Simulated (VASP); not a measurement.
Here is a VASP 6.6.1 calculation.

The input INCAR:

```
PREC = Accurate ; ENCUT = 400
EDIFF = 1E-6 ; ISMEAR = 1
SIGMA = 0.1 ; LREAL = False
LASPH = True ; NELM = 120
ALGO = Normal ; ISIF = 2
LWAVE = False ; LCHARG = False
LDIPOL = True ; IDIPOL = 3
DIPOL = 0.5 0.5 0.416 ; GGA = PE
IVDW = 12 ; NBANDS = 94
GGA_COMPAT = False ; NELMDL = -8
```

Contents of KPOINTS:

```
regular mesh
0
Gamma
  6 6 1
```

File POSCAR:

```
Hf
1.0
   -0.0000000286      6.1849723967      0.0000000000
   -5.3563432029     -3.0924862231      0.0000000000
    0.0000000000      0.0000000000     25.8101964102
Hf
16
Direct
    0.1666666667      0.3333333333      0.2712106444
    0.1666666667      0.8333333333      0.2712106444
    0.6666666667      0.3333333333      0.2712106444
    0.6666666667      0.8333333333      0.2712106444
    0.3337976123      0.1667859384      0.3647538611
    0.3332140616      0.6670116739      0.3647538611
    0.8329883261      0.1662023877      0.3647538611
    0.8333333333      0.6666666667      0.3651821118
    0.1666666667      0.3333333333      0.4672235140
    0.1708655192      0.8380402759      0.4671188811
    0.6671747567      0.3291344808      0.4671188811
    0.6619597241      0.8328252433      0.4671188811
    0.3368231869      0.1731322989      0.5632529672
    0.3268677011      0.6636908881      0.5632529672
    0.8363091119      0.1631768131      0.5632529672
    0.8333333333      0.6666666667      0.5608384372
```

Potentials or basis: VASP PAW PBE potentials, release 64 (Hf_pv).

Run with:

```console
$ cat potpaw_PBE.64/Hf_pv/POTCAR > POTCAR
$ mpirun -np 1 vasp_std > vasp.out
```

(1) Estimate the largest force.

(2) Estimate the dispersion energy per atom.

(3) Predict the band gap on the k mesh.

## Answers

(1) 0.311 eV/Å.

(2) -0.352 eV.

(3) zero (bands 80 and 81 overlap by 1.11 eV).

Caveat: spin-orbit coupling is left out, which moves the levels of the heavy elements.

The PBE+D3(BJ) single point behind this (16 atoms in its input) took 48 min on one MPI rank of virtual AMD Turin. The host was shared with other jobs.
